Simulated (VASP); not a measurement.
# AlNi (Pm-3m) in VASP: single point with PBEsol+D3(BJ)

Aim: the single point of AlNi with PBEsol+D3(BJ).

Program: VASP 6.6.1. These are calculated values, not measurements. Logs are shortened: lines on timing, memory, paths and dates and some standing lists are left out, and cuts for length are marked.

### 1 The cell of the first run

It takes space group Pm-3m (No. 221, cubic). The conventional cell has a = 2.881 Å, b = 2.881 Å, c = 2.881 Å, α = 90.00°, β = 90.00°, γ = 90.00°. Within 3.3 Å of Al (site symmetry m-3m) lie 8 Ni at 2.50 Å and 6 Al at 2.88 Å. Within 3.3 Å of Ni (site symmetry m-3m) lie 8 Al at 2.50 Å and 6 Ni at 2.88 Å.

### 2 Single point, PBEsol+D3(BJ), collinear spin, ferromagnetic start

Input file INCAR:

```
SYSTEM = AlNi
  PREC = Accurate
  ENCUT = 600
  EDIFF = 1E-6
  ISMEAR = -1
  SIGMA = 0.3
  LREAL = .False.
  LASPH = .True.
  NELM = 200
  ALGO = Normal
  ISIF = 2
  LWAVE = .False.
  LCHARG = .False.
  ISPIN = 2
  MAGMOM = 0 2
  LORBIT = 11
  LMAXMIX = 4
  GGA = PS
  IVDW = 12
  NBANDS = 18
  GGA_COMPAT = .False.
```

Input file KPOINTS:

```
Automatic mesh
0
Gamma
  6 6 6
  0 0 0
```

Input file POSCAR:

```
AlNi
1.0
    2.8810000000      0.0000000000      0.0000000000
    0.0000000000      2.8810000000      0.0000000000
    0.0000000000      0.0000000000      2.8810000000
Al Ni
1 1
Direct
    0.0000000000      0.0000000000      0.0000000000
    0.5000000000      0.5000000000      0.5000000000
```

Potentials or basis: VASP PAW PBE potentials, release 64 (Al, Ni).

Command:

```sh
> cat potpaw_PBE.64/Al/POTCAR potpaw_PBE.64/Ni/POTCAR > POTCAR
> mpirun -np 1 vasp_std > vasp.out
```

OUTCAR:

```text
SYSTEM = AlNi
   PREC = Accurate
   ENCUT = 600
   EDIFF = 1E-6
   ISMEAR = -1
   LREAL = .False.
   LASPH = .True.
   NELM = 200
   ISIF = 2
   ISPIN = 2
   LORBIT = 11
   GGA = PS
   IVDW = 12
 IVDW          = 12

 ion  position               nearest neighbor table
   1  0.000  0.000  0.000-   2 2.50   2 2.50   2 2.50   2 2.50   2 2.50   2 2.50   2 2.50   2 2.50

   2  0.500  0.500  0.500-   1 2.50   1 2.50   1 2.50   1 2.50   1 2.50   1 2.50   1 2.50   1 2.50

  LATTYP: Found a simple cubic cell.
 ALAT       =     2.8810000000

  Lattice vectors:

 A1 = (   2.8810000000,   0.0000000000,   0.0000000000)
 A2 = (   0.0000000000,   2.8810000000,   0.0000000000)
 A3 = (   0.0000000000,   0.0000000000,   2.8810000000)

Analysis of symmetry for initial positions (statically):
=====================================================================
 Subroutine PRICEL returns:
 Original cell was already a primitive cell.

 Routine SETGRP: Setting up the symmetry group for a
 simple cubic supercell.

 Subroutine GETGRP returns: Found 48 space group operations
 (whereof 48 operations were pure point group operations)
 out of a pool of 48 trial point group operations.

The static configuration has the point symmetry O_h .

Analysis of symmetry for dynamics (positions and initial velocities):
=====================================================================
 Subroutine PRICEL returns:
 Original cell was already a primitive cell.

 Routine SETGRP: Setting up the symmetry group for a
 simple cubic supercell.

 Subroutine GETGRP returns: Found 48 space group operations
 (whereof 48 operations were pure point group operations)
 out of a pool of 48 trial point group operations.

The dynamic configuration has the point symmetry O_h .

Analysis of structural, dynamic, and magnetic symmetry:
=====================================================================
 Subroutine PRICEL returns:
 Original cell was already a primitive cell.

 Routine SETGRP: Setting up the symmetry group for a
 simple cubic supercell.

 Subroutine GETGRP returns: Found 48 space group operations
 (whereof 48 operations were pure point group operations)
 out of a pool of 48 trial point group operations.

The overall configuration has the point symmetry O_h .

 Subroutine INISYM returns: Found 48 space group operations
 (whereof 48 operations are pure point group operations),
 and found     1 'primitive' translations

----------------------------------------------------------------------------------------

                                     Primitive cell

  volume of cell :      23.9128

  direct lattice vectors                    reciprocal lattice vectors
     2.881000000  0.000000000  0.000000000     0.347101701  0.000000000  0.000000000
     0.000000000  2.881000000  0.000000000     0.000000000  0.347101701  0.000000000
     0.000000000  0.000000000  2.881000000     0.000000000  0.000000000  0.347101701

  length of vectors
     2.881000000  2.881000000  2.881000000     0.347101701  0.347101701  0.347101701

  position of ions in fractional coordinates (direct lattice)
     0.000000000  0.000000000  0.000000000
     0.500000000  0.500000000  0.500000000

  ion indices of the primitive-cell ions
   primitive index   ion index
                 1           1
                 2           2

----------------------------------------------------------------------------------------

 KPOINTS: Automatic mesh

Automatic generation of k-mesh.
 Grid dimensions read from file:
 generate k-points for:    6    6    6

 Generating k-lattice:

  Cartesian coordinates                     Fractional coordinates (reciprocal lattice)
     0.057850283  0.000000000  0.000000000     0.166666667  0.000000000  0.000000000
     0.000000000  0.057850283  0.000000000     0.000000000  0.166666667  0.000000000
     0.000000000  0.000000000  0.057850283     0.000000000  0.000000000  0.166666667

  Length of vectors
     0.057850283  0.057850283  0.057850283

  Shift w.r.t. Gamma in fractional coordinates (k-lattice)
     0.000000000  0.000000000  0.000000000

 Subroutine IBZKPT returns following result:
 ===========================================

 Found     20 irreducible k-points:

 Following reciprocal coordinates:
            Coordinates               Weight
  0.000000  0.000000  0.000000      1.000000
  0.166667  0.000000  0.000000      6.000000
  0.333333  0.000000  0.000000      6.000000
  0.500000  0.000000  0.000000      3.000000
  0.166667  0.166667  0.000000     12.000000
  0.333333  0.166667  0.000000     24.000000
[... 12 lines left out ...]
  0.500000  0.500000  0.333333      6.000000
  0.500000  0.500000  0.500000      1.000000
   k-points           NKPTS =     20   k-points in BZ     NKDIM =     20   number of bands    NBANDS=     18
   number of dos      NEDOS =    301   number of ions     NIONS =      2
   total plane-waves  NPLWV =  13824
   dimension x,y,z NGX =    24 NGY =   24 NGZ =   24
   dimension x,y,z NGXF=    48 NGYF=   48 NGZF=   48
   ions per type =               1   1
   NGX,Y,Z   is equivalent  to a cutoff of  13.85, 13.85, 13.85 a.u.
   NGXF,Y,Z  is equivalent  to a cutoff of  27.70, 27.70, 27.70 a.u.
 SYSTEM =  AlNi
   PREC   = accura    normal or accurate (medium, high low for compatibility)
   ISTART =      0    job   : 0-new  1-cont  2-samecut
   ICHARG =      2    charge: 1-file 2-atom 10-const
   ISPIN  =      2    spin polarized calculation?
   LNONCOLLINEAR =      F non collinear calculations
   LSORBIT =      F    spin-orbit coupling
   LASPH  =      T    aspherical Exc in radial PAW
   ENCUT  =  600.0 eV  44.10 Ry    6.64 a.u.   5.75  5.75  5.75*2*pi/ulx,y,z
   NELM   =    200;   NELMIN=  2; NELMDL= -5     # of ELM steps
   EDIFF  = 0.1E-05   stopping-criterion for ELM
   LREAL  =      F    real-space projection
   EDIFFG = 0.1E-04   stopping-criterion for IOM
   NSW    =      0    number of steps for IOM
   IBRION =     -1    ionic relax: 0-MD 1-quasi-New 2-CG
   NFREE  =      0    steps in history (QN), initial steepest desc. (CG)
   ISIF   =      2    stress and relaxation
   ISYM   =      2    0-nonsym 1-usesym 2-fastsym
   POTIM  = 0.5000    time-step for ionic-motion
   TEBEG  =    0.0;   TEEND  =   0.0 temperature during run
   PSTRESS=    0.0 pullay stress
   NELECT =      13.0000    total number of electrons
   NUPDOWN=      -1.0000    fix difference up-down
   EMIN   =  10.00;   EMAX   =-10.00  energy-range for DOS
   EFERMI =   0.00;   METHOD = LEGACY
   ISMEAR =    -1;   SIGMA  =   0.30  broadening in eV -4-tet -1-fermi 0-gaus
   EFERMI_NEDOS =   21; number of points for ismear=-14 and -15
   IALGO  =     38    algorithm
   IMIX   =      4    mixing-type and parameters
     AMIX     =   0.40;   BMIX     =  1.00
     AMIX_MAG =   1.60;   BMIX_MAG =  1.00
  volume/ion in A,a.u.               =      11.96        80.69
  Fermi-wavevector in a.u.,A,eV,Ry     =   1.336122  2.524904 24.289410  1.785221
  Thomas-Fermi vector in A             =   2.464773
   LORBIT       =     11    0 simple, 1 ext, 2 COOP (PROOUT), +10 PAW based schemes
   GGA     = PS    functional components
   LHFCALC =     F    Hartree Fock is set to
   AEXX    =    0.0000 exact exchange contribution
   IVDW    =    12    specifies the selected vdW correction
   LEPSILON=     F    determine dielectric tensor
   LRPA    =     F    only Hartree local field effects (RPA)
 spin polarized calculation
  energy-cutoff  :      600.00
  volume of cell :       23.91
 maximum number of plane-waves:       840
 NGX is ok and might be reduce to    24

 number of electron      13.0000015 magnetization      -0.0013169

 number of electron      13.0000015 magnetization       0.0000679

 Free energy of the ion-electron system (eV)
  ---------------------------------------------------
  ext. energy  EPLUGINS =         0.00000000
  ---------------------------------------------------
  free energy    TOTEN  =       -11.69543277 eV

  energy without entropy =      -11.42497319  energy(sigma->0) =      -11.56020298

 E-fermi :   9.9753     XC(G=0): -12.1689

 val. band max:        9.8930110863   @ k =   0.3333   0.1667   0.0000
 cond. band min:      10.1962176714   @ k =   0.3333   0.1667   0.1667
 fundamental gap:      0.3032065851
 Fermi energy:         9.9753363662

 spin component 1

 k-point     1 :       0.0000    0.0000    0.0000
  band No.  band energies     occupation
      1      -1.2318      1.00000
      2       6.6060      0.99999
      3       6.6060      0.99999
      4       8.2902      0.99638
      5       8.2902      0.99638
      6       8.2902      0.99638
[... 10 lines left out ...]
     17      33.2548      0.00000
     18      33.2548      0.00000
[... 379 lines left out ...]
 k-point    20 :       0.5000    0.5000    0.5000
  band No.  band energies     occupation
      1       5.7668      1.00000
      2       5.7668      1.00000
      3       5.7668      1.00000
      4       8.8397      0.97781
      5       8.8397      0.97781
      6      11.8722      0.00179
[... 10 lines left out ...]
     17      41.1647      0.00000
     18      41.1647      0.00000
 Fermi energy:         9.9753363662

 spin component 2

 k-point     1 :       0.0000    0.0000    0.0000
  band No.  band energies     occupation
      1      -1.2318      1.00000
      2       6.6062      0.99999
      3       6.6062      0.99999
      4       8.2905      0.99638
      5       8.2905      0.99638
      6       8.2905      0.99638
[... 10 lines left out ...]
     17      33.2548      0.00000
     18      33.2548      0.00000
[... 379 lines left out ...]
 k-point    20 :       0.5000    0.5000    0.5000
  band No.  band energies     occupation
      1       5.7669      1.00000
      2       5.7669      1.00000
      3       5.7669      1.00000
      4       8.8400      0.97778
      5       8.8400      0.97778
      6      11.8722      0.00179
[... 10 lines left out ...]
     17      41.1648      0.00000
     18      41.1648      0.00000

------------------------ aborting loop because EDIFF is reached ----------------------------------------

 Edisp (eV)   -0.81584

 E8    (eV) :    -0.5424

  FORCE on cell =-STRESS in cart. coord.  units (eV):
  Direction    XX          YY          ZZ          XY          YZ          ZX
  --------------------------------------------------------------------------------------
  -------------------------------------------------------------------------------------
  Total      -1.12824    -1.12824    -1.12824    -0.00000    -0.00000     0.00000
  in kB     -75.59287   -75.59287   -75.59287    -0.00000    -0.00000     0.00000
  external pressure =      -75.59 kB  Pullay stress =        0.00 kB

 VOLUME and BASIS-vectors are now :
 -----------------------------------------------------------------------------
  energy-cutoff  :      600.00
  volume of cell :       23.91
      direct lattice vectors                 reciprocal lattice vectors
     2.881000000  0.000000000  0.000000000     0.347101701  0.000000000  0.000000000
     0.000000000  2.881000000  0.000000000     0.000000000  0.347101701  0.000000000
     0.000000000  0.000000000  2.881000000     0.000000000  0.000000000  0.347101701

 POSITION                                       TOTAL-FORCE (eV/Angst)
 -----------------------------------------------------------------------------------
      0.00000      0.00000      0.00000         0.000000      0.000000      0.000000
      1.44050      1.44050      1.44050         0.000000      0.000000      0.000000
 -----------------------------------------------------------------------------------
    total drift:                                0.000000      0.000000     -0.000000

  FREE ENERGIE OF THE ION-ELECTRON SYSTEM (eV)
  ---------------------------------------------------
  free  energy   TOTEN  =       -12.5112720110 eV

  energy  without entropy=      -12.2408124301  energy(sigma->0) =      -12.37604222

 total charge

# of ion       s       p       d       tot
------------------------------------------
    1        0.383   0.415   0.000   0.798
    2        0.480   0.527   8.462   9.469
--------------------------------------------------
tot          0.863   0.942   8.462  10.267

 magnetization (x)

# of ion       s       p       d       tot
------------------------------------------
    1        0.000   0.000   0.000   0.000
    2        0.000   0.000   0.000   0.000
--------------------------------------------------
tot          0.000   0.000   0.000   0.000
```

Wall time 35 s (1 thread of Intel Xeon (Emerald Rapids), shared host); peak memory 0.16 GiB.

Results:

* Free energy: -12.5113 eV
* Pressure: -7.6 GPa
* Net moment: 0.00 μB per cell
* Valence electrons inside the program's atomic spheres: Al 0.80; Ni 9.47
* Dispersion energy per atom: -0.408 eV

Caveat: the k points lie up to 0.36 Å⁻¹ apart; three body term missing; so wide a smearing shifts energies and pressures; the moments typed at the start vanished in this run; the PAW data sets were made with another functional, which shifts forces and pressure a little.
